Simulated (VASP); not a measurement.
# Sn (I4_1/amd) in VASP: single point with PBE

Aim: the single point of Sn with PBE.

Program: VASP 6.6.1. These are calculated values, not measurements. Logs are shortened: lines on timing, memory, paths and dates and some standing lists are left out, and cuts for length are marked.

## (1) The cell of the first run

Symmetry: I4_1/amd, No. 141, tetragonal system. Conventional cell: a = 6.064 Å, b = 6.064 Å, c = 3.310 Å, α = 90.00°, β = 90.00°, γ = 90.00°. Within 4.1 Å of Sn (site symmetry -4m2) lie 10 Sn at 3.14 to 3.92 Å.

## (2) Single point, PBE

The input, INCAR:

```
PREC = Accurate
ENCUT = 500
EDIFF = 1E-6
ISMEAR = 1
SIGMA = 0.1
LREAL = F
LASPH = T
NELM = 120
ALGO = Normal
ISIF = 2
LWAVE = F
LCHARG = F
GGA = PE
NBANDS = 21
GGA_COMPAT = F
```

The input, KPOINTS:

```
regular mesh
0
Gamma
  12 12 12
```

The input, POSCAR:

```
Sn
1.0
   -3.0320468499      3.0320468499      1.6551594199
    3.0320468499     -3.0320468499      1.6551594199
    3.0320468499      3.0320468499     -1.6551594199
Sn
2
Direct
    0.0000000000      0.0000000000      0.0000000000
    0.7500000000      0.2500000000      0.5000000000
```

Potentials or basis: VASP PAW PBE potentials, release 64 (Sn_d).

On the command line:

```console
cat potpaw_PBE.64/Sn_d/POTCAR > POTCAR
mpirun -np 1 vasp_std > vasp.out
```

OUTCAR:

```text
PREC = Accurate
   ENCUT = 500
   EDIFF = 1E-6
   ISMEAR = 1
   LREAL = F
   LASPH = T
   NELM = 120
   ISIF = 2
   GGA = PE

 ion  position               nearest neighbor table
   1  0.000  0.000  0.000-   2 3.14   2 3.14   2 3.14   2 3.14
   2  0.750  0.250  0.500-   1 3.14   1 3.14   1 3.14   1 3.14

  LATTYP: Found a body centered tetragonal cell.
 ALAT       =     6.0640936998
 C/A-ratio  =     0.5458884713

  Lattice vectors:

 A1 = (  -3.0320468499,   3.0320468499,   1.6551594199)
 A2 = (   3.0320468499,  -3.0320468499,   1.6551594199)
 A3 = (   3.0320468499,   3.0320468499,  -1.6551594199)

Analysis of symmetry for initial positions (statically):
=====================================================================
 Subroutine PRICEL returns:
 Original cell was already a primitive cell.

 Routine SETGRP: Setting up the symmetry group for a
 body centered tetragonal supercell.

 Subroutine GETGRP returns: Found 16 space group operations
 (whereof  8 operations were pure point group operations)
 out of a pool of 16 trial point group operations.

The static configuration has the point symmetry D_2d.
 The point group associated with its full space group is D_4h.

Analysis of symmetry for dynamics (positions and initial velocities):
=====================================================================
 Subroutine PRICEL returns:
 Original cell was already a primitive cell.

 Routine SETGRP: Setting up the symmetry group for a
 body centered tetragonal supercell.

 Subroutine GETGRP returns: Found 16 space group operations
 (whereof  8 operations were pure point group operations)
 out of a pool of 16 trial point group operations.

The dynamic configuration has the point symmetry D_2d.
 The point group associated with its full space group is D_4h.

 Subroutine INISYM returns: Found 16 space group operations
 (whereof  8 operations are pure point group operations),
 and found     1 'primitive' translations

----------------------------------------------------------------------------------------

                                     Primitive cell

  volume of cell :      60.8656

  direct lattice vectors                    reciprocal lattice vectors
    -3.032046850  3.032046850  1.655159420     0.000000000  0.164905104  0.302085705
     3.032046850 -3.032046850  1.655159420     0.164905104  0.000000000  0.302085705
     3.032046850  3.032046850 -1.655159420     0.164905104  0.164905104  0.000000000

  length of vectors
     4.596321236  4.596321236  4.596321236     0.344164882  0.344164882  0.233211034

  position of ions in fractional coordinates (direct lattice)
     0.000000000  0.000000000  0.000000000
     0.750000000  0.250000000  0.500000000

  ion indices of the primitive-cell ions
   primitive index   ion index
                 1           1
                 2           2

----------------------------------------------------------------------------------------

 KPOINTS: regular mesh

Automatic generation of k-mesh.
 Grid dimensions read from file:
 generate k-points for:   12   12   12

 Generating k-lattice:

  Cartesian coordinates                     Fractional coordinates (reciprocal lattice)
     0.000000000  0.013742092  0.025173809     0.083333333  0.000000000 -0.000000000
     0.013742092  0.000000000  0.025173809     0.000000000  0.083333333 -0.000000000
     0.013742092  0.013742092  0.000000000     0.000000000  0.000000000  0.083333333

  Length of vectors
     0.028680407  0.028680407  0.019434253

  Shift w.r.t. Gamma in fractional coordinates (k-lattice)
     0.000000000  0.000000000  0.000000000

 Subroutine IBZKPT returns following result:
 ===========================================

 Found    163 irreducible k-points:

 Following reciprocal coordinates:
            Coordinates               Weight
  0.000000  0.000000  0.000000      1.000000
  0.083333 -0.000000  0.000000      8.000000
  0.166667  0.000000  0.000000      8.000000
  0.250000 -0.000000  0.000000      8.000000
  0.333333  0.000000 -0.000000      8.000000
  0.416667  0.000000 -0.000000      8.000000
[... 16 lines left out ...]
  0.500000  0.166667 -0.000000     16.000000
 -0.416667  0.166667  0.000000     16.000000
 [... further k-points ...]
   k-points           NKPTS =    163   k-points in BZ     NKDIM =    163   number of bands    NBANDS=     21
   number of dos      NEDOS =    301   number of ions     NIONS =      2
   total plane-waves  NPLWV =  46656
   dimension x,y,z NGX =    36 NGY =   36 NGZ =   36
   dimension x,y,z NGXF=    72 NGYF=   72 NGZF=   72
   ions per type =               2
   NGX,Y,Z   is equivalent  to a cutoff of  13.02, 13.02, 13.02 a.u.
   NGXF,Y,Z  is equivalent  to a cutoff of  26.04, 26.04, 26.04 a.u.
 SYSTEM =  unknown system
   PREC   = accura    normal or accurate (medium, high low for compatibility)
   ISTART =      0    job   : 0-new  1-cont  2-samecut
   ICHARG =      2    charge: 1-file 2-atom 10-const
   ISPIN  =      1    spin polarized calculation?
   LNONCOLLINEAR =      F non collinear calculations
   LSORBIT =      F    spin-orbit coupling
   LASPH  =      T    aspherical Exc in radial PAW
   ENCUT  =  500.0 eV  36.75 Ry    6.06 a.u.   8.38  8.38  8.38*2*pi/ulx,y,z
   NELM   =    120;   NELMIN=  2; NELMDL= -5     # of ELM steps
   EDIFF  = 0.1E-05   stopping-criterion for ELM
   LREAL  =      F    real-space projection
   EDIFFG = 0.1E-04   stopping-criterion for IOM
   NSW    =      0    number of steps for IOM
   IBRION =     -1    ionic relax: 0-MD 1-quasi-New 2-CG
   NFREE  =      0    steps in history (QN), initial steepest desc. (CG)
   ISIF   =      2    stress and relaxation
   ISYM   =      2    0-nonsym 1-usesym 2-fastsym
   POTIM  = 0.5000    time-step for ionic-motion
   TEBEG  =    0.0;   TEEND  =   0.0 temperature during run
   PSTRESS=    0.0 pullay stress
   NELECT =      28.0000    total number of electrons
   NUPDOWN=      -1.0000    fix difference up-down
   EMIN   =  10.00;   EMAX   =-10.00  energy-range for DOS
   EFERMI =   0.00;   METHOD = LEGACY
   ISMEAR =     1;   SIGMA  =   0.10  broadening in eV -4-tet -1-fermi 0-gaus
   EFERMI_NEDOS =   21; number of points for ismear=-14 and -15
   IALGO  =     38    algorithm
   IMIX   =      4    mixing-type and parameters
     AMIX     =   0.40;   BMIX     =  1.00
     AMIX_MAG =   1.60;   BMIX_MAG =  1.00
  volume/ion in A,a.u.               =      30.43       205.37
  Fermi-wavevector in a.u.,A,eV,Ry     =   1.263777  2.388191 21.730289  1.597131
  Thomas-Fermi vector in A             =   2.397116
   LORBIT       =      0    0 simple, 1 ext, 2 COOP (PROOUT), +10 PAW based schemes
   GGA     = PE    functional components
   LHFCALC =     F    Hartree Fock is set to
   AEXX    =    0.0000 exact exchange contribution
   IVDW    =     0    specifies the selected vdW correction
   LEPSILON=     F    determine dielectric tensor
   LRPA    =     F    only Hartree local field effects (RPA)
 non-spin polarized calculation
 Methfessel and Paxton  Order N= 1 SIGMA  =   0.10
  energy-cutoff  :      500.00
  volume of cell :       60.87
 maximum number of plane-waves:      1565
 NGX is ok and might be reduce to    36

 number of electron      28.0000011 magnetization

 Free energy of the ion-electron system (eV)
  ---------------------------------------------------
  ext. energy  EPLUGINS =         0.00000000
  ---------------------------------------------------
  free energy    TOTEN  =        -7.57408756 eV

  energy without entropy =       -7.57438249  energy(sigma->0) =       -7.57418587

 E-fermi :   6.6299     XC(G=0):  -9.7770

 val. band max:        6.5973852214   @ k =   0.5000   0.4167   0.0000
 cond. band min:       6.6304884753   @ k =   0.2500   0.0833   0.0833
 fundamental gap:      0.0331032539
 Fermi energy:         6.6299316469

 k-point     1 :       0.0000    0.0000    0.0000
  band No.  band energies     occupation
      1     -14.8870      2.00000
      2     -14.8319      2.00000
      3     -14.7924      2.00000
      4     -14.7893      2.00000
      5     -14.6887      2.00000
      6     -14.6887      2.00000
[... 13 lines left out ...]
     20      15.9765      0.00000
     21      16.6039      0.00000

 k-point     2 :       0.0833   -0.0000    0.0000
  band No.  band energies     occupation
      1     -14.8839      2.00000
      2     -14.8221      2.00000
      3     -14.7890      2.00000
      4     -14.7782      2.00000
      5     -14.6949      2.00000
      6     -14.6937      2.00000
[... 13 lines left out ...]
     20      15.6648      0.00000
     21      15.8507      0.00000

 k-point     3 :       0.1667    0.0000    0.0000
  band No.  band energies     occupation
      1     -14.8749      2.00000
      2     -14.7969      2.00000
      3     -14.7799      2.00000
      4     -14.7532      2.00000
      5     -14.7088      2.00000
      6     -14.6978      2.00000
[... 13 lines left out ...]
     20      14.4666      0.00000
     21      14.8272      0.00000

 k-point     4 :       0.2500   -0.0000    0.0000
  band No.  band energies     occupation
      1     -14.8618      2.00000
      2     -14.7703      2.00000
      3     -14.7679      2.00000
      4     -14.7417      2.00000
      5     -14.7243      2.00000
      6     -14.6985      2.00000
[... 13 lines left out ...]
     20      13.5863      0.00000
     21      14.8311      0.00000

 k-point     5 :       0.3333    0.0000   -0.0000
  band No.  band energies     occupation
      1     -14.8487      2.00000
      2     -14.7616      2.00000
      3     -14.7592      2.00000
      4     -14.7517      2.00000
      5     -14.7316      2.00000
      6     -14.7099      2.00000
[... 13 lines left out ...]
     20      13.0792      0.00000
     21      15.4686      0.00000
[... 382 lines left out ...]
     20      14.9810      0.00000
     21      15.6148      0.00000

 k-point    22 :       0.4167    0.1667    0.0000
  band No.  band energies     occupation
      1     -14.8325      2.00000
      2     -14.7845      2.00000
      3     -14.7666      2.00000
      4     -14.7346      2.00000
      5     -14.7302      2.00000
      6     -14.7033      2.00000
[... 13 lines left out ...]
     20      14.9438      0.00000
     21      15.2380      0.00000

 k-point    23 :       0.5000    0.1667   -0.0000
  band No.  band energies     occupation
      1     -14.8300      2.00000
      2     -14.7800      2.00000
      3     -14.7669      2.00000
      4     -14.7395      2.00000
      5     -14.7242      2.00000
      6     -14.7043      2.00000
[... 13 lines left out ...]
     20      14.6023      0.00000
     21      15.4623      0.00000

 k-point    24 :      -0.4167    0.1667    0.0000
  band No.  band energies     occupation
      1     -14.8368      2.00000
      2     -14.7797      2.00000
      3     -14.7694      2.00000
      4     -14.7464      2.00000
      5     -14.7214      2.00000
      6     -14.7016      2.00000
[... 13 lines left out ...]
     20      14.4763      0.00000
     21      15.0073      0.00000

 [... further k-points ...]

------------------------ aborting loop because EDIFF is reached ----------------------------------------

  FORCE on cell =-STRESS in cart. coord.  units (eV):
  Direction    XX          YY          ZZ          XY          YZ          ZX
  --------------------------------------------------------------------------------------
  -------------------------------------------------------------------------------------
  Total       -1.0987787     -1.0987787     -1.0509840      0.0000000      0.0000000      0.0000000
  in kB      -28.9233893    -28.9233893    -27.6652775      0.0000000      0.0000000      0.0000000
  external PRESSURE =     -28.5040187 kB  Pullay stress =       0.0000000 kB

 VOLUME and BASIS-vectors are now :
 -----------------------------------------------------------------------------
  energy-cutoff  :      500.00
  volume of cell :       60.87
      direct lattice vectors                 reciprocal lattice vectors
    -3.032046850  3.032046850  1.655159420     0.000000000  0.164905104  0.302085705
     3.032046850 -3.032046850  1.655159420     0.164905104  0.000000000  0.302085705
     3.032046850  3.032046850 -1.655159420     0.164905104  0.164905104  0.000000000

 POSITION                                       TOTAL-FORCE (eV/Angst)
 -----------------------------------------------------------------------------------
      0.00000      0.00000      0.00000         0.000000     -0.000000      0.000000
      0.00000      3.03205      0.82758        -0.000000      0.000000     -0.000000
 -----------------------------------------------------------------------------------
    total drift:                               -0.000000      0.000000     -0.000000

  FREE ENERGIE OF THE ION-ELECTRON SYSTEM (eV)
  ---------------------------------------------------
  free  energy   TOTEN  =        -7.5740875560 eV

  energy  without entropy=       -7.5743824935  energy(sigma->0) =       -7.57418587
```

Run time: 89 s. Hardware: 1 thread of Intel Xeon Platinum 8488C (Sapphire Rapids), shared host; peak memory 0.3 GiB.

Results:

```yaml
Free_energy: -7.5741 eV
Pressure: -2.9 GPa
Band_gap_on_the_k_mesh: zero (bands 14 and 15 overlap by 3.61 eV)
```

Caveat: spin-orbit coupling is left out, which moves the levels of the heavy elements.

The gap in the log of VASP goes by the Fermi energy; the results here count the filled bands.